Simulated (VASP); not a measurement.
# KCl (P6_3/mmc) in VASP: notebook

Aim: see how the results for KCl move with the level of theory and the settings. Levels: PBE, r2SCAN. Tasks: single point.

All numbers are computed with VASP 6.6.1; they aren't measurements. Logs are shortened: lines on timing, memory, paths and dates and some standing lists are left out, and cuts for length are marked.

## Step 1: The cell of the first run

It takes space group P6_3/mmc (No. 194, hexagonal). The conventional cell has a = 4.340 Å, b = 4.340 Å, c = 7.636 Å, α = 90.00°, β = 90.00°, γ = 120.00°. K (site symmetry -3m) has 6 Cl at 3.15 Å and 2 K at 3.82 Å within 4.1 Å. Within 4.1 Å of Cl (site symmetry -6m2) lie 6 K at 3.15 Å.

## Step 2: Single point, PBE

Input file INCAR:

```
SYSTEM = KCl
ALGO = Normal
EDIFF = 1E-6
ENCUT = 500
GGA = PE
GGA_COMPAT = .FALSE.
ISIF = 2
ISMEAR = 0
LASPH = .TRUE.
LCHARG = .FALSE.
LREAL = .FALSE.
LWAVE = .FALSE.
NBANDS = 24
NELM = 120
PREC = Accurate
SIGMA = 0.01
```

Input file KPOINTS:

```
k-points
0
G
  3 3 2
  0 0 0
```

Input file POSCAR:

```
KCl
1.0
    4.3400788661      0.0000000000      0.0000000000
   -2.1700394331      3.7586185525      0.0000000000
    0.0000000000      0.0000000000      7.6359739997
K Cl
2 2
Direct
    0.0000000000      0.0000000000      0.0000000000
    0.0000000000      0.0000000000      0.5000000000
    0.3333333333      0.6666666667      0.2500000000
    0.6666666667      0.3333333333      0.7500000000
```

Potentials or basis: VASP PAW PBE potentials, release 64 (K_sv, Cl).

The run is started by

```sh
> cat potpaw_PBE.64/K_sv/POTCAR potpaw_PBE.64/Cl/POTCAR > POTCAR
> mpirun -np 1 vasp_std > vasp.out
```

OUTCAR:

```text
SYSTEM = KCl
   EDIFF = 1E-6
   ENCUT = 500
   GGA = PE
   ISIF = 2
   ISMEAR = 0
   LASPH = .TRUE.
   LREAL = .FALSE.
   NELM = 120
   PREC = Accurate

 ion  position               nearest neighbor table
   1  0.000  0.000  0.000-   3 3.15   4 3.15   4 3.15   3 3.15   4 3.15   3 3.15
   2  0.000  0.000  0.500-   3 3.15   4 3.15   4 3.15   3 3.15   4 3.15   3 3.15
   3  0.333  0.667  0.250-   1 3.15   2 3.15   1 3.15   2 3.15   1 3.15   2 3.15
   4  0.667  0.333  0.750-   1 3.15   2 3.15   1 3.15   2 3.15   1 3.15   2 3.15

  LATTYP: Found a hexagonal cell.
 ALAT       =     4.3400788661
 C/A-ratio  =     1.7594090419

  Lattice vectors:

 A1 = (   4.3400788661,   0.0000000000,   0.0000000000)
 A2 = (  -2.1700394331,   3.7586185525,   0.0000000000)
 A3 = (   0.0000000000,   0.0000000000,   7.6359739997)

Analysis of symmetry for initial positions (statically):
=====================================================================
 Subroutine PRICEL returns:
 Original cell was already a primitive cell.

 Routine SETGRP: Setting up the symmetry group for a
 hexagonal supercell.

 Subroutine GETGRP returns: Found 24 space group operations
 (whereof 12 operations were pure point group operations)
 out of a pool of 24 trial point group operations.

The static configuration has the point symmetry D_3d.
 The point group associated with its full space group is D_6h.

Analysis of symmetry for dynamics (positions and initial velocities):
=====================================================================
 Subroutine PRICEL returns:
 Original cell was already a primitive cell.

 Routine SETGRP: Setting up the symmetry group for a
 hexagonal supercell.

 Subroutine GETGRP returns: Found 24 space group operations
 (whereof 12 operations were pure point group operations)
 out of a pool of 24 trial point group operations.

The dynamic configuration has the point symmetry D_3d.
 The point group associated with its full space group is D_6h.

 Subroutine INISYM returns: Found 24 space group operations
 (whereof 12 operations are pure point group operations),
 and found     1 'primitive' translations

----------------------------------------------------------------------------------------

                                     Primitive cell

  volume of cell :     124.5634

  direct lattice vectors                    reciprocal lattice vectors
     4.340078866  0.000000000  0.000000000     0.230410560  0.133027599  0.000000000
    -2.170039433  3.758618553  0.000000000     0.000000000  0.266055197  0.000000000
     0.000000000  0.000000000  7.635974000     0.000000000  0.000000000  0.130959063

  length of vectors
     4.340078866  4.340078866  7.635974000     0.266055197  0.266055197  0.130959063

  position of ions in fractional coordinates (direct lattice)
     0.000000000  0.000000000  0.000000000
     0.000000000  0.000000000  0.500000000
     0.333333333  0.666666667  0.250000000
     0.666666667  0.333333333  0.750000000

  ion indices of the primitive-cell ions
   primitive index   ion index
                 1           1
                 2           2
                 3           3
                 4           4

----------------------------------------------------------------------------------------

 KPOINTS: k-points

Automatic generation of k-mesh.
 Grid dimensions read from file:
 generate k-points for:    3    3    2

 Generating k-lattice:

  Cartesian coordinates                     Fractional coordinates (reciprocal lattice)
     0.076803520  0.044342533  0.000000000     0.333333333 -0.000000000  0.000000000
     0.000000000  0.088685066  0.000000000     0.000000000  0.333333333  0.000000000
     0.000000000  0.000000000  0.065479531     0.000000000  0.000000000  0.500000000

  Length of vectors
     0.088685066  0.088685066  0.065479531

  Shift w.r.t. Gamma in fractional coordinates (k-lattice)
     0.000000000  0.000000000  0.000000000

 Subroutine IBZKPT returns following result:
 ===========================================

 Found      6 irreducible k-points:

 Following reciprocal coordinates:
            Coordinates               Weight
  0.000000  0.000000  0.000000      1.000000
  0.333333  0.000000  0.000000      6.000000
  0.333333  0.333333  0.000000      2.000000
  0.000000  0.000000  0.500000      1.000000
  0.333333  0.000000  0.500000      6.000000
  0.333333  0.333333  0.500000      2.000000
   k-points           NKPTS =      6   k-points in BZ     NKDIM =      6   number of bands    NBANDS=     24
   number of dos      NEDOS =    301   number of ions     NIONS =      4
   total plane-waves  NPLWV =  57344
   dimension x,y,z NGX =    32 NGY =   32 NGZ =   56
   dimension x,y,z NGXF=    64 NGYF=   64 NGZF=  112
   ions per type =               2   2
   NGX,Y,Z   is equivalent  to a cutoff of  12.26, 12.26, 12.19 a.u.
   NGXF,Y,Z  is equivalent  to a cutoff of  24.52, 24.52, 24.38 a.u.
 SYSTEM =  KCl
   PREC   = accura    normal or accurate (medium, high low for compatibility)
   ISTART =      0    job   : 0-new  1-cont  2-samecut
   ICHARG =      2    charge: 1-file 2-atom 10-const
   ISPIN  =      1    spin polarized calculation?
   LNONCOLLINEAR =      F non collinear calculations
   LSORBIT =      F    spin-orbit coupling
   LASPH  =      T    aspherical Exc in radial PAW
   ENCUT  =  500.0 eV  36.75 Ry    6.06 a.u.   7.91  7.91 13.92*2*pi/ulx,y,z
   NELM   =    120;   NELMIN=  2; NELMDL= -5     # of ELM steps
   EDIFF  = 0.1E-05   stopping-criterion for ELM
   LREAL  =      F    real-space projection
   EDIFFG = 0.1E-04   stopping-criterion for IOM
   NSW    =      0    number of steps for IOM
   IBRION =     -1    ionic relax: 0-MD 1-quasi-New 2-CG
   NFREE  =      0    steps in history (QN), initial steepest desc. (CG)
   ISIF   =      2    stress and relaxation
   ISYM   =      2    0-nonsym 1-usesym 2-fastsym
   POTIM  = 0.5000    time-step for ionic-motion
   TEBEG  =    0.0;   TEEND  =   0.0 temperature during run
   PSTRESS=    0.0 pullay stress
   NELECT =      32.0000    total number of electrons
   NUPDOWN=      -1.0000    fix difference up-down
   EMIN   =  10.00;   EMAX   =-10.00  energy-range for DOS
   EFERMI =   0.00;   METHOD = LEGACY
   ISMEAR =     0;   SIGMA  =   0.01  broadening in eV -4-tet -1-fermi 0-gaus
   EFERMI_NEDOS =   21; number of points for ismear=-14 and -15
   IALGO  =     38    algorithm
   IMIX   =      4    mixing-type and parameters
     AMIX     =   0.40;   BMIX     =  1.00
     AMIX_MAG =   1.60;   BMIX_MAG =  1.00
  volume/ion in A,a.u.               =      31.14       210.15
  Fermi-wavevector in a.u.,A,eV,Ry     =   1.040706  1.966649 14.736048  1.083069
  Thomas-Fermi vector in A             =   2.175294
   LORBIT       =      0    0 simple, 1 ext, 2 COOP (PROOUT), +10 PAW based schemes
   GGA     = PE    functional components
   LHFCALC =     F    Hartree Fock is set to
   AEXX    =    0.0000 exact exchange contribution
   IVDW    =     0    specifies the selected vdW correction
   LEPSILON=     F    determine dielectric tensor
   LRPA    =     F    only Hartree local field effects (RPA)
 non-spin polarized calculation
 Gauss-broadening in eV      SIGMA  =   0.01
  energy-cutoff  :      500.00
  volume of cell :      124.56
 maximum number of plane-waves:      3198
 NGX is ok and might be reduce to    32
   NGX = 15   NGY = 15   NGZ = 27

 number of electron      32.0000002 magnetization

 Free energy of the ion-electron system (eV)
  ---------------------------------------------------
  ext. energy  EPLUGINS =         0.00000000
  ---------------------------------------------------
  free energy    TOTEN  =       -13.48833836 eV

  energy without entropy =      -13.48833836  energy(sigma->0) =      -13.48833836

 E-fermi :  -1.6423     XC(G=0):  -7.5373

 val. band max:       -1.7669053296   @ k =   0.0000   0.0000   0.0000
 cond. band min:       3.3557215965   @ k =   0.0000   0.0000   0.0000
 fundamental gap:      5.1226269261
 Fermi energy:        -1.6423466822

 k-point     1 :       0.0000    0.0000    0.0000
  band No.  band energies     occupation
      1     -29.1392      2.00000
      2     -29.1180      2.00000
      3     -14.1957      2.00000
      4     -13.9404      2.00000
      5     -12.6004      2.00000
      6     -12.6004      2.00000
[... 16 lines left out ...]
     23       7.0489      0.00000
     24       7.0489      0.00000

 k-point     2 :       0.3333    0.0000    0.0000
  band No.  band energies     occupation
      1     -29.1318      2.00000
      2     -29.1119      2.00000
      3     -14.0938      2.00000
      4     -13.9370      2.00000
      5     -12.6711      2.00000
      6     -12.6678      2.00000
[... 16 lines left out ...]
     23       8.1596      0.00000
     24       8.1992      0.00000

 k-point     3 :       0.3333    0.3333    0.0000
  band No.  band energies     occupation
      1     -29.1282      2.00000
      2     -29.1088      2.00000
      3     -13.9851      2.00000
      4     -13.9851      2.00000
      5     -12.7875      2.00000
      6     -12.6575      2.00000
[... 16 lines left out ...]
     23       8.2418      0.00000
     24       8.2418      0.00000

 k-point     4 :       0.0000    0.0000    0.5000
  band No.  band energies     occupation
      1     -29.1286      2.00000
      2     -29.1286      2.00000
      3     -14.0726      2.00000
      4     -14.0726      2.00000
      5     -12.5824      2.00000
      6     -12.5824      2.00000
[... 16 lines left out ...]
     23       7.3588      0.00000
     24       7.3588      0.00000

 k-point     5 :       0.3333    0.0000    0.5000
  band No.  band energies     occupation
      1     -29.1219      2.00000
      2     -29.1219      2.00000
      3     -14.0151      2.00000
      4     -14.0151      2.00000
      5     -12.6701      2.00000
      6     -12.6701      2.00000
[... 16 lines left out ...]
     23       8.2015      0.00000
     24       8.2015      0.00000

 k-point     6 :       0.3333    0.3333    0.5000
  band No.  band energies     occupation
      1     -29.1185      2.00000
      2     -29.1185      2.00000
      3     -13.9826      2.00000
      4     -13.9826      2.00000
      5     -12.6851      2.00000
      6     -12.6851      2.00000
[... 16 lines left out ...]
     23       8.1458      0.00000
     24       8.2186      0.00000

------------------------ aborting loop because EDIFF is reached ----------------------------------------

  FORCE on cell =-STRESS in cart. coord.  units (eV):
  Direction    XX          YY          ZZ          XY          YZ          ZX
  --------------------------------------------------------------------------------------
  -------------------------------------------------------------------------------------
  Total        0.6381157      0.6381157      0.6428460     -0.0000000      0.0000000     -0.0000000
  in kB        8.2076665      8.2076665      8.2685088     -0.0000000      0.0000000     -0.0000000
  external PRESSURE =       8.2279473 kB  Pullay stress =       0.0000000 kB

 VOLUME and BASIS-vectors are now :
 -----------------------------------------------------------------------------
  energy-cutoff  :      500.00
  volume of cell :      124.56
      direct lattice vectors                 reciprocal lattice vectors
     4.340078866  0.000000000  0.000000000     0.230410560  0.133027599  0.000000000
    -2.170039433  3.758618553  0.000000000     0.000000000  0.266055197  0.000000000
     0.000000000  0.000000000  7.635974000     0.000000000  0.000000000  0.130959063

 POSITION                                       TOTAL-FORCE (eV/Angst)
 -----------------------------------------------------------------------------------
      0.00000      0.00000      0.00000        -0.000000     -0.000000      0.000000
      0.00000      0.00000      3.81799        -0.000000     -0.000000      0.000000
     -0.00000      2.50575      1.90899        -0.000000      0.000000     -0.000000
      2.17004      1.25287      5.72698         0.000000     -0.000000      0.000000
 -----------------------------------------------------------------------------------
    total drift:                                0.000000     -0.000000      0.000000

  FREE ENERGIE OF THE ION-ELECTRON SYSTEM (eV)
  ---------------------------------------------------
  free  energy   TOTEN  =       -13.4883383592 eV

  energy  without entropy=      -13.4883383592  energy(sigma->0) =      -13.48833836
```

Run time: 28 s. Hardware: 1 thread of AMD EPYC 7R43 (Zen 3), shared host; peak memory 0.18 GiB.

Results:

| Property | Result |
| --- | --- |
| Free energy | -13.4883 eV |
| Pressure | 0.8 GPa |
| Band gap on the k mesh | 5.12 eV |

Levels at points of the mesh, in eV from the valence-band top:
| k point | band 14 | band 15 | band 16 | band 17 | band 18 | band 19 |
| --- | --- | --- | --- | --- | --- | --- |
| (0.00, 0.00, 0.00) | -0.15 | 0.00 | 0.00 | 5.12 | 7.34 | 7.57 |
| (0.00, 0.00, 0.50) | -0.14 | -0.14 | -0.14 | 6.32 | 6.32 | 7.98 |

Caveat: the k points lie up to 0.56 Å⁻¹ apart.

## Step 3: Single point, r2SCAN

POSCAR is that of step 2.

Input file INCAR.step1:

```
SYSTEM = KCl
PREC = Accurate
ENCUT = 550
ISMEAR = 0
SIGMA = 0.01
LREAL = .FALSE.
LASPH = .TRUE.
NELM = 120
NBANDS = 24
GGA = PE
ALGO = Normal
EDIFF = 1E-5
LWAVE = .TRUE.
LCHARG = .FALSE.
GGA_COMPAT = .FALSE.
```

Input file INCAR.step2:

```
SYSTEM = KCl
PREC = Accurate
ENCUT = 550
EDIFF = 1E-6
ISMEAR = 0
SIGMA = 0.01
LREAL = .FALSE.
LASPH = .TRUE.
NELM = 120
ALGO = Normal
ISIF = 2
LWAVE = .FALSE.
LCHARG = .FALSE.
METAGGA = R2SCAN
LMIXTAU = .TRUE.
NBANDS = 24
ISTART = 1
GGA_COMPAT = .FALSE.
```

Input file KPOINTS:

```
Automatic mesh
0
G
  6 6 2
  0 0 0
```

Potentials or basis: VASP PAW PBE potentials, release 64 (K_sv, Cl).

The run is started by

```sh
> cat potpaw_PBE.64/K_sv/POTCAR potpaw_PBE.64/Cl/POTCAR > POTCAR
> cp INCAR.step1 INCAR
> mpirun -np 1 vasp_std > vasp.out
> cp INCAR.step2 INCAR
> mpirun -np 1 vasp_std > vasp.out
```

OUTCAR:

```text
SYSTEM = KCl
   PREC = Accurate
   ENCUT = 550
   EDIFF = 1E-6
   ISMEAR = 0
   LREAL = .FALSE.
   LASPH = .TRUE.
   NELM = 120
   ISIF = 2
   METAGGA = R2SCAN
   ISTART = 1

 ion  position               nearest neighbor table
   1  0.000  0.000  0.000-   3 3.15   4 3.15   4 3.15   3 3.15   4 3.15   3 3.15
   2  0.000  0.000  0.500-   3 3.15   4 3.15   4 3.15   3 3.15   4 3.15   3 3.15
   3  0.333  0.667  0.250-   1 3.15   2 3.15   1 3.15   2 3.15   1 3.15   2 3.15
   4  0.667  0.333  0.750-   1 3.15   2 3.15   1 3.15   2 3.15   1 3.15   2 3.15

  LATTYP: Found a hexagonal cell.
 ALAT       =     4.3400788661
[... 567 lines left out ...]
  --------------------------------------------------------------------------------------
  -------------------------------------------------------------------------------------
  Total        0.0249795      0.0249795      0.0086877     -0.0000000     -0.0000000      0.0000000
  in kB        0.3212950      0.3212950      0.1117448     -0.0000000     -0.0000000      0.0000000
  external PRESSURE =       0.2514449 kB  Pullay stress =       0.0000000 kB

 VOLUME and BASIS-vectors are now :
 -----------------------------------------------------------------------------
  energy-cutoff  :      550.00
  volume of cell :      124.56
      direct lattice vectors                 reciprocal lattice vectors
     4.340078866  0.000000000  0.000000000     0.230410560  0.133027599  0.000000000
    -2.170039433  3.758618553  0.000000000     0.000000000  0.266055197  0.000000000
     0.000000000  0.000000000  7.635974000     0.000000000  0.000000000  0.130959063

 POSITION                                       TOTAL-FORCE (eV/Angst)
 -----------------------------------------------------------------------------------
      0.00000      0.00000      0.00000        -0.000000     -0.000000      0.000000
      0.00000      0.00000      3.81799        -0.000000     -0.000000      0.000000
     -0.00000      2.50575      1.90899         0.000000     -0.000000      0.000000
      2.17004      1.25287      5.72698        -0.000000      0.000000     -0.000000
 -----------------------------------------------------------------------------------
    total drift:                               -0.000000      0.000000     -0.000000

  FREE ENERGIE OF THE ION-ELECTRON SYSTEM (eV)
  ---------------------------------------------------
  free  energy   TOTEN  =       -32.8986189969 eV

  energy  without entropy=      -32.8986189969  energy(sigma->0) =      -32.89861900
```

OUTCAR.step1:

```text
SYSTEM = KCl
   PREC = Accurate
   ENCUT = 550
   ISMEAR = 0
   LREAL = .FALSE.
   LASPH = .TRUE.
   NELM = 120
[... 596 lines left out ...]
      0.00000      0.00000      3.81799        -0.000000      0.000000      0.000000
     -0.00000      2.50575      1.90899         0.000000     -0.000000      0.000000
      2.17004      1.25287      5.72698        -0.000000     -0.000000      0.000000
 -----------------------------------------------------------------------------------
    total drift:                               -0.000000      0.000000     -0.000000

  FREE ENERGIE OF THE ION-ELECTRON SYSTEM (eV)
  ---------------------------------------------------
  free  energy   TOTEN  =       -13.4932443032 eV

  energy  without entropy=      -13.4932443032  energy(sigma->0) =      -13.49324430
```

OSZICAR.step1:

```text
N       E                     dE             d eps       ncg     rms          rms(c)
DAV:   1     0.243437452333E+03    0.24344E+03   -0.14551E+04   672   0.123E+03
DAV:   2     0.374671765381E+01   -0.23969E+03   -0.22771E+03   880   0.311E+02
DAV:   3    -0.136832433516E+02   -0.17430E+02   -0.17356E+02  1104   0.719E+01
DAV:   4    -0.140778263069E+02   -0.39458E+00   -0.39394E+00   960   0.108E+01
DAV:   5    -0.140928228247E+02   -0.14997E-01   -0.14996E-01  1000   0.168E+00    0.470E+00
DAV:   6    -0.134980802139E+02    0.59474E+00   -0.10861E+00   840   0.416E+00    0.380E+00
DAV:   7    -0.134644587950E+02    0.33621E-01   -0.31502E-01   848   0.237E+00    0.240E+00
DAV:   8    -0.134918071860E+02   -0.27348E-01   -0.63420E-02   928   0.140E+00    0.473E-01
DAV:   9    -0.134913442933E+02    0.46289E-03   -0.65506E-03   864   0.371E-01    0.136E-01
DAV:  10    -0.134931926696E+02   -0.18484E-02   -0.20570E-03   784   0.259E-01    0.341E-02
DAV:  11    -0.134932298117E+02   -0.37142E-04   -0.83329E-05   984   0.430E-02    0.881E-03
DAV:  12    -0.134932450288E+02   -0.15217E-04   -0.22747E-05   672   0.257E-02    0.844E-03
DAV:  13    -0.134932443032E+02    0.72551E-06   -0.16050E-06   632   0.871E-03
   1 F= -.13493244E+02 E0= -.13493244E+02  d E =-.419247E-27
```

It took 5.7 min on 1 thread of AMD EPYC 7R43 (Zen 3), shared host; peak memory 0.26 GiB.

What came out:

```yaml
Free_energy: -32.8986 eV
Pressure: 0.0 GPa
Band_gap_on_the_k_mesh: 5.77 eV
```

Caveat: the PAW data sets were made with another functional, which shifts forces and pressure a little.
